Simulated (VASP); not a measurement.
CsYBr3, 10 atoms in the cell. The typed cell holds 10 atoms: a = 7.702 Å, b = 7.702 Å, c = 6.418 Å, α = 90.00°, β = 90.00°, γ = 60.00°. 

* Program: VASP 6.6.1
* Task: single point
* Functional: PBE
* Potentials or basis: VASP PAW PBE potentials, release 64 (Br, Cs_sv, Y_sv)
* Cutoff: 500 eV
* k mesh: 3 × 3 × 3
* Occupations: fermi-dirac, width 0.0728 eV
* Spin: no spin polarisation
* Dipole correction: no
* Further INCAR settings: ALGO = Normal; EDIFF = 1e-06; NBANDS = 52

Potentials or basis: VASP PAW PBE potentials, release 64 (Br, Cs_sv, Y_sv).

The run is started by

```bash
$ cat potpaw_PBE.64/Br/POTCAR potpaw_PBE.64/Cs_sv/POTCAR potpaw_PBE.64/Y_sv/POTCAR > POTCAR
$ mpirun -np 1 vasp_std > vasp.out
```

Hardware: 1 thread of Intel Xeon 8481C (shared host).

Problem. How long does it take, and how much memory?

Solution. Wall time 2.8 min on 1 thread of Intel Xeon 8481C, on a shared host, peak memory 0.44 GiB. Counts: scf iterations 15, k points 8.
